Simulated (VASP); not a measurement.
# K4CrAs2 (R-3m) in VASP: single point with PBE

Aim: the single point of K4CrAs2 with PBE.

All numbers are computed with VASP 6.6.1; they aren't measurements. Logs are shortened: lines on timing, memory, paths and dates and some standing lists are left out, and cuts for length are marked.

## (1) The cell of the first run

The structure is trigonal, space group R-3m (No. 166). Conventional cell: a = 5.745 Å, b = 5.745 Å, c = 26.092 Å, α = 90.00°, β = 90.00°, γ = 120.00°. Within 2.8 Å of Cr (site symmetry -3m) lie 2 As at 2.08 Å. K (site symmetry 3m) has 6 As at 3.45 to 4.61 Å and 3 Cr at 3.50 Å and 7 K at 3.95 to 4.38 Å within 4.7 Å. Within 4.4 Å of K (site symmetry 3m) lie 4 As at 3.35 to 3.52 Å and 7 K at 3.95 to 4.38 Å. As (site symmetry 3m) has 1 Cr at 2.08 Å within 2.8 Å.

## (2) Single point, PBE

File POSCAR:

```
K4CrAs2
1.0
    2.8724660000      4.9752560000      0.0000000000
   -2.8724660000      4.9752560000      0.0000000000
    0.0000000000     -3.3168340000      8.6972390000
Cr K As
1 4 2
Direct
    0.0000000000      0.0000000000      0.0000000000
    0.3761500000      0.3761500000      0.1284500000
    0.6238500000      0.6238500000      0.8715500000
    0.2083300000      0.2083300000      0.6249900000
    0.7916700000      0.7916700000      0.3750100000
    0.0798500000      0.0798500000      0.2395500000
    0.9201500000      0.9201500000      0.7604500000
```

File INCAR.step1:

```
SYSTEM = K4CrAs2
PREC = Accurate
ENCUT = 400
EDIFF = 1E-6
ISMEAR = -1
SIGMA = 0.1
LREAL = .FALSE.
LASPH = .TRUE.
NELM = 120
ALGO = Normal
ISIF = 2
LWAVE = .FALSE.
LCHARG = .TRUE.
LMAXMIX = 4
GGA = PE
NBANDS = 38
GGA_COMPAT = .FALSE.
NEDOS = 2001
LORBIT = 11
```

File KPOINTS.step1:

```
Automatic mesh
0
G
  7 7 7
  0 0 0
```

File INCAR.step2:

```
SYSTEM = K4CrAs2
PREC = Accurate
ENCUT = 400
EDIFF = 1E-6
ISMEAR = -5
SIGMA = 0.1
LREAL = .FALSE.
LASPH = .TRUE.
NELM = 120
ALGO = Normal
ISIF = 2
LWAVE = .FALSE.
LCHARG = .FALSE.
LMAXMIX = 4
GGA = PE
LORBIT = 11
NEDOS = 2001
ICHARG = 11
GGA_COMPAT = .FALSE.
```

File KPOINTS.step2:

```
Automatic mesh
0
G
  11 11 11
  0 0 0
```

Potentials or basis: VASP PAW PBE potentials, release 64 (Cr_pv, K_sv, As).

Launch:

```sh
cat potpaw_PBE.64/Cr_pv/POTCAR potpaw_PBE.64/K_sv/POTCAR potpaw_PBE.64/As/POTCAR > POTCAR
cp INCAR.step1 INCAR
cp KPOINTS.step1 KPOINTS
mpirun -np 1 vasp_std > vasp.out
cp INCAR.step2 INCAR
cp KPOINTS.step2 KPOINTS
mpirun -np 1 vasp_std > vasp.out
```

OUTCAR:

```text
SYSTEM = K4CrAs2
   PREC = Accurate
   ENCUT = 400
   EDIFF = 1E-6
   ISMEAR = -5
   LREAL = .FALSE.
   LASPH = .TRUE.
   NELM = 120
   ISIF = 2
   GGA = PE
   LORBIT = 11
   ICHARG = 11

 ion  position               nearest neighbor table
   1  0.000  0.000  0.000-   6 2.08   7 2.08
   2  0.376  0.376  0.128-
   3  0.624  0.624  0.872-
   4  0.208  0.208  0.625-   6 3.35
   5  0.792  0.792  0.375-   7 3.35
   6  0.080  0.080  0.240-   1 2.08   4 3.35
   7  0.920  0.920  0.760-   1 2.08   5 3.35

  LATTYP: Found a trigonal (rhomboedric) cell.
 ALAT       =     9.3082431572
 COS(alpha) =     0.8095397501

  Lattice vectors:

 A1 = (   2.8724660000,   1.6584220000,   8.6972390000)
 A2 = (  -2.8724660000,   1.6584220000,   8.6972390000)
 A3 = (   0.0000000000,  -3.3168340000,   8.6972390000)

Analysis of symmetry for initial positions (statically):
=====================================================================
 Subroutine PRICEL returns:
 Original cell was already a primitive cell.

 Routine SETGRP: Setting up the symmetry group for a
 trigonal (rhombohedral) supercell.

 Subroutine GETGRP returns: Found 12 space group operations
 (whereof 12 operations were pure point group operations)
 out of a pool of 12 trial point group operations.

The static configuration has the point symmetry D_3d.

Analysis of symmetry for dynamics (positions and initial velocities):
=====================================================================
 Subroutine PRICEL returns:
 Original cell was already a primitive cell.

 Routine SETGRP: Setting up the symmetry group for a
 trigonal (rhombohedral) supercell.

 Subroutine GETGRP returns: Found 12 space group operations
 (whereof 12 operations were pure point group operations)
 out of a pool of 12 trial point group operations.

The dynamic configuration has the point symmetry D_3d.

 Subroutine INISYM returns: Found 12 space group operations
 (whereof 12 operations are pure point group operations),
 and found     1 'primitive' translations

----------------------------------------------------------------------------------------

                                     Primitive cell

  volume of cell :     248.5889

  direct lattice vectors                    reciprocal lattice vectors
     2.872466000  4.975256000  0.000000000     0.174066464  0.100497341  0.038326301
    -2.872466000  4.975256000  0.000000000    -0.174066464  0.100497341  0.038326301
     0.000000000 -3.316834000  8.697239000     0.000000000  0.000000000  0.114979018

  length of vectors
     5.744931086  5.744931086  9.308241188     0.204616116  0.204616116  0.114979018

  position of ions in fractional coordinates (direct lattice)
     0.000000000  0.000000000  0.000000000
     0.376150000  0.376150000  0.128450000
     0.623850000  0.623850000  0.871550000
     0.208330000  0.208330000  0.624990000
     0.791670000  0.791670000  0.375010000
     0.079850000  0.079850000  0.239550000
     0.920150000  0.920150000  0.760450000

  ion indices of the primitive-cell ions
   primitive index   ion index
                 1           1
                 2           2
                 3           3
                 4           4
                 5           5
                 6           6
                 7           7

----------------------------------------------------------------------------------------

 KPOINTS: Automatic mesh

Automatic generation of k-mesh.
 Grid dimensions read from file:
 generate k-points for:   11   11   11

 Generating k-lattice:

  Cartesian coordinates                     Fractional coordinates (reciprocal lattice)
     0.015824224  0.009136122  0.003484209     0.090909091 -0.000000000  0.000000000
    -0.015824224  0.009136122  0.003484209    -0.000000000  0.090909091  0.000000000
     0.000000000  0.000000000  0.010452638     0.000000000  0.000000000  0.090909091

  Length of vectors
     0.018601465  0.018601465  0.010452638

  Shift w.r.t. Gamma in fractional coordinates (k-lattice)
     0.000000000  0.000000000  0.000000000

 TETIRR: Found    671 inequivalent tetrahedra from     7986

 Subroutine IBZKPT returns following result:
 ===========================================

 Found    146 irreducible k-points:

 Following reciprocal coordinates:
            Coordinates               Weight
  0.000000  0.000000  0.000000      1.000000
  0.090909  0.000000 -0.000000      6.000000
  0.181818  0.000000 -0.000000      6.000000
  0.272727  0.000000 -0.000000      6.000000
  0.363636  0.000000 -0.000000      6.000000
  0.454545  0.000000 -0.000000      6.000000
[... 16 lines left out ...]
 -0.272727  0.181818 -0.000000     12.000000
 -0.181818  0.181818  0.000000      6.000000
 [... further k-points ...]
   k-points           NKPTS =    146   k-points in BZ     NKDIM =    146   number of bands    NBANDS=     34
   number of dos      NEDOS =   2001   number of ions     NIONS =      7
   total plane-waves  NPLWV = 102400
   dimension x,y,z NGX =    40 NGY =   40 NGZ =   64
   dimension x,y,z NGXF=    80 NGYF=   80 NGZF=  128
   ions per type =               1   4   2
   NGX,Y,Z   is equivalent  to a cutoff of  11.58, 11.58, 11.43 a.u.
   NGXF,Y,Z  is equivalent  to a cutoff of  23.15, 23.15, 22.86 a.u.
 SYSTEM =  K4CrAs2
   PREC   = accura    normal or accurate (medium, high low for compatibility)
   ISTART =      0    job   : 0-new  1-cont  2-samecut
   ICHARG =     11    charge: 1-file 2-atom 10-const
   ISPIN  =      1    spin polarized calculation?
   LNONCOLLINEAR =      F non collinear calculations
   LSORBIT =      F    spin-orbit coupling
   LASPH  =      T    aspherical Exc in radial PAW
   ENCUT  =  400.0 eV  29.40 Ry    5.42 a.u.   9.37  9.37 15.18*2*pi/ulx,y,z
   NELM   =    120;   NELMIN=  2; NELMDL=  0     # of ELM steps
   EDIFF  = 0.1E-05   stopping-criterion for ELM
   LREAL  =      F    real-space projection
   EDIFFG = 0.1E-04   stopping-criterion for IOM
   NSW    =      0    number of steps for IOM
   IBRION =     -1    ionic relax: 0-MD 1-quasi-New 2-CG
   NFREE  =      0    steps in history (QN), initial steepest desc. (CG)
   ISIF   =      2    stress and relaxation
   ISYM   =      2    0-nonsym 1-usesym 2-fastsym
   POTIM  = 0.5000    time-step for ionic-motion
   TEBEG  =    0.0;   TEEND  =   0.0 temperature during run
   PSTRESS=    0.0 pullay stress
   NELECT =      58.0000    total number of electrons
   NUPDOWN=      -1.0000    fix difference up-down
   EMIN   =  10.00;   EMAX   =-10.00  energy-range for DOS
   EFERMI =   0.00;   METHOD = LEGACY
   ISMEAR =    -5;   SIGMA  =   0.10  broadening in eV -4-tet -1-fermi 0-gaus
   EFERMI_NEDOS =   21; number of points for ismear=-14 and -15
   IALGO  =     38    algorithm
   IMIX   =      4    mixing-type and parameters
     AMIX     =   0.40;   BMIX     =  1.00
     AMIX_MAG =   1.60;   BMIX_MAG =  1.00
  volume/ion in A,a.u.               =      35.51       239.65
  Fermi-wavevector in a.u.,A,eV,Ry     =   1.007837  1.904536 13.819916  1.015735
  Thomas-Fermi vector in A             =   2.140667
   LORBIT       =     11    0 simple, 1 ext, 2 COOP (PROOUT), +10 PAW based schemes
   GGA     = PE    functional components
   LHFCALC =     F    Hartree Fock is set to
   AEXX    =    0.0000 exact exchange contribution
   IVDW    =     0    specifies the selected vdW correction
   LEPSILON=     F    determine dielectric tensor
   LRPA    =     F    only Hartree local field effects (RPA)
 non-spin polarized calculation
 Fermi weights with tetrahedron method with Bloechl corrections
  energy-cutoff  :      400.00
  volume of cell :      248.59
 maximum number of plane-waves:      4552
 NGX is ok and might be reduce to    40

 number of electron      58.0000000 magnetization

 Free energy of the ion-electron system (eV)
  ---------------------------------------------------
  ext. energy  EPLUGINS =         0.00000000
  ---------------------------------------------------
  free energy    TOTEN  =       -22.12307284 eV

  energy without entropy =      -22.12307284  energy(sigma->0) =      -22.12307284

 E-fermi :   1.3979     XC(G=0):  -7.4687

 val. band max:        1.3979209362   @ k =   0.0000   0.0000   0.2727
 cond. band min:       1.3978643438   @ k =   0.0000   0.0000   0.4545
 fundamental gap:     -0.0000565925
 Fermi energy:         1.3978855429

 k-point     1 :       0.0000    0.0000    0.0000
  band No.  band energies     occupation
      1     -41.4185      2.00000
      2     -41.2872      2.00000
      3     -41.2872      2.00000
      4     -29.9707      2.00000
      5     -29.9524      2.00000
      6     -29.4389      2.00000
[... 26 lines left out ...]
     33       2.5787      0.00000
     34       3.9204      0.00000

 k-point     2 :       0.0909    0.0000   -0.0000
  band No.  band energies     occupation
      1     -41.4184      2.00000
      2     -41.2872      2.00000
      3     -41.2872      2.00000
      4     -29.9703      2.00000
      5     -29.9527      2.00000
      6     -29.4386      2.00000
[... 26 lines left out ...]
     33       2.5732      0.00000
     34       4.0454      0.00000

 k-point     3 :       0.1818    0.0000   -0.0000
  band No.  band energies     occupation
      1     -41.4184      2.00000
      2     -41.2872      2.00000
      3     -41.2872      2.00000
      4     -29.9693      2.00000
      5     -29.9536      2.00000
      6     -29.4377      2.00000
[... 26 lines left out ...]
     33       2.7294      0.00000
     34       3.8077      0.00000
[... 704 lines left out ...]
 k-point    23 :      -0.2727    0.1818   -0.0000
  band No.  band energies     occupation
      1     -41.4184      2.00000
      2     -41.2872      2.00000
      3     -41.2871      2.00000
      4     -29.9651      2.00000
      5     -29.9573      2.00000
      6     -29.4340      2.00000
[... 26 lines left out ...]
     33       2.9621      0.00000
     34       3.9134      0.00000

 k-point    24 :      -0.1818    0.1818    0.0000
  band No.  band energies     occupation
      1     -41.4184      2.00000
      2     -41.2872      2.00000
      3     -41.2871      2.00000
      4     -29.9669      2.00000
      5     -29.9557      2.00000
      6     -29.4356      2.00000
[... 26 lines left out ...]
     33       2.9502      0.00000
     34       3.7775      0.00000

 [... further k-points ...]
[... 5 lines left out ...]
  --------------------------------------------------------------------------------------
  -------------------------------------------------------------------------------------
  Total       -1.2888193     -1.2888187     14.3144538      0.0000000      0.0000055      0.0000000
  in kB       -8.3065536     -8.3065501     92.2579145      0.0000000      0.0000354      0.0000000
  external PRESSURE =      25.2149369 kB  Pullay stress =       0.0000000 kB

 VOLUME and BASIS-vectors are now :
 -----------------------------------------------------------------------------
  energy-cutoff  :      400.00
  volume of cell :      248.59
      direct lattice vectors                 reciprocal lattice vectors
     2.872466000  4.975256000  0.000000000     0.174066464  0.100497341  0.038326301
    -2.872466000  4.975256000  0.000000000    -0.174066464  0.100497341  0.038326301
     0.000000000 -3.316834000  8.697239000     0.000000000  0.000000000  0.114979018

 POSITION                                       TOTAL-FORCE (eV/Angst)
 -----------------------------------------------------------------------------------
      0.00000      0.00000      0.00000         0.000000      0.000000      0.000000
      0.00000      3.31684      1.11716         0.000000     -0.000000     -0.064757
      0.00000      3.31684      7.58008         0.000000      0.000000      0.064757
      0.00000      0.00000      5.43569         0.000000      0.000000      0.259001
      0.00000      6.63368      3.26155         0.000000     -0.000000     -0.259001
      0.00000      0.00000      2.08342         0.000000      0.000002      3.922801
      0.00000      6.63368      6.61382         0.000000     -0.000002     -3.922801
 -----------------------------------------------------------------------------------
    total drift:                                0.000000     -0.000000     -0.000000

  FREE ENERGIE OF THE ION-ELECTRON SYSTEM (eV)
  ---------------------------------------------------
  free  energy   TOTEN  =       -22.1230728409 eV

  energy  without entropy=      -22.1230728409  energy(sigma->0) =      -22.12307284

 total charge

# of ion       s       p       d       tot
------------------------------------------
    1        0.441   6.325   4.167  10.934
    2        1.973   5.570   0.032   7.575
    3        1.973   5.570   0.032   7.575
    4        1.966   5.569   0.027   7.563
    5        1.966   5.569   0.027   7.563
    6        1.239   1.616   0.023   2.878
    7        1.239   1.616   0.023   2.878
--------------------------------------------------
tot         10.799  31.836   4.331  46.966
```

Run time: 8.2 min. Hardware: 1 thread of AMD EPYC 9R45 (Zen 5), shared host; peak memory 0.81 GiB.

Results:

| Item | Value |
| --- | --- |
| Valence electrons inside the program's atomic spheres | Cr 10.93; K 7.58, 7.56 (each value once); As 2.88 |

Caveat: the run has no spin polarisation.
